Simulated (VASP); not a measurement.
## H3C2N: single point with PBE

System: H3C2N.

```
CELL_PARAMETERS angstrom
8.05175 0.00000 0.00000
0.00000 8.05175 0.00000
0.00000 0.00000 8.05175
ATOMIC_POSITIONS crystal
C 0.40612 0.79271 0.53908
C 0.32528 0.74337 0.68406
C 0.26518 0.24531 0.77900
C 0.14483 0.15653 0.67546
C 0.03092 0.80586 0.08721
C 0.98993 0.72374 0.23862
C 0.78621 0.06899 0.30458
C 0.68689 0.12218 0.44554
C 0.81647 0.51128 0.78964
C 0.88799 0.38679 0.89749
C 0.26332 0.32102 0.28677
C 0.41083 0.42411 0.26049
N 0.28980 0.70221 0.81756
N 0.06140 0.09895 0.57209
N 0.94191 0.66470 0.35754
N 0.60496 0.18249 0.54789
N 0.95491 0.27908 0.97519
N 0.51804 0.52489 0.25972
H 0.48616 0.89767 0.55912
H 0.48743 0.68786 0.50323
H 0.32320 0.80943 0.43798
H 0.19064 0.34268 0.83731
H 0.32458 0.17001 0.86635
H 0.35312 0.29314 0.69112
H 0.98768 0.93203 0.06533
H 0.16636 0.81540 0.06919
H 0.98495 0.73156 0.99070
H 0.75175 0.13103 0.19361
H 0.92143 0.11186 0.33562
H 0.80215 0.93768 0.29073
H 0.90498 0.59212 0.72689
H 0.73775 0.41986 0.71424
H 0.73447 0.59588 0.85707
H 0.18081 0.31818 0.17763
H 0.29836 0.19703 0.31604
H 0.19633 0.36385 0.39771
```

```json
{
  "Program": "VASP 6.6.1",
  "Task": "single point",
  "Functional": "PBE",
  "Potentials or basis": "VASP PAW PBE potentials, release 64 (C, N, H)",
  "Cutoff": "520 eV",
  "k mesh": "1 × 1 × 1",
  "Occupations": "fermi-dirac, width 0.02 eV",
  "Spin": "no spin polarisation",
  "Dipole correction": "no",
  "Further INCAR settings": "LREAL = Auto; ALGO = Normal; EDIFF = 1e-06; NBANDS = 72"
}
```

```yaml
Pressure: 1.6 GPa
Largest_force: 3.762 eV/Å
Band_gap_on_the_k_mesh: 6.19 eV
```

Forces on the atoms (eV/Å):
```
C    1.176 -0.974 -1.055
C   -0.005 -0.084  1.498
C   -2.052  0.532 -1.421
C    0.606 -0.098 -0.088
C    1.536  0.720  0.108
C    0.608  1.907 -2.280
C    2.332  1.021  1.797
C    0.309 -0.067 -1.009
C   -1.244 -1.417  0.097
C    2.121 -1.799  2.113
C    0.134  0.772 -0.311
C    0.777  1.574  0.419
N   -0.600 -0.333  0.497
N   -0.024 -0.141  0.321
N   -0.912 -1.751  3.202
N   -0.214  0.030  0.560
N   -1.810  2.283 -1.472
N   -1.276 -1.579 -0.345
H    0.182  0.765  0.113
H    0.006  0.142 -0.155
H   -0.746  0.431 -0.945
H    0.530  0.219  0.236
H    0.746 -1.115  1.263
H    0.800  0.470 -0.274
H   -0.519  0.261  0.526
H   -0.083 -0.333  0.032
H   -0.433 -0.909 -1.499
H   -0.554  0.475 -1.039
H   -1.660 -0.373 -0.322
H   -0.528 -0.793  0.054
H    0.296 -0.449 -0.590
H    0.481  1.492 -0.331
H   -0.341 -0.148  0.275
H    0.029  0.158  0.159
H    0.433 -1.170  0.106
H   -0.101  0.280 -0.241
```

Stress tensor (GPa, compression positive):
```
 0.50 -0.47 -1.12
-0.47  0.51 -0.47
-1.12 -0.47  3.81
```

Levels at points of the mesh, in eV from the valence-band top:
| k point | band 44 | band 45 | band 46 | band 47 | band 48 | band 49 | band 50 | band 51 | band 52 | band 53 |
| --- | --- | --- | --- | --- | --- | --- | --- | --- | --- | --- |
| (0.00, 0.00, 0.00) | -0.29 | -0.25 | -0.15 | -0.06 | 0.00 | 6.19 | 6.55 | 6.63 | 6.83 | 6.92 |

It took 110 s on 1 thread of Intel(R) Xeon(R) Processor (Emerald Rapids), with other jobs on the host, peak memory 0.47 GiB.

Caveat: the k points lie up to 0.78 Å⁻¹ apart.
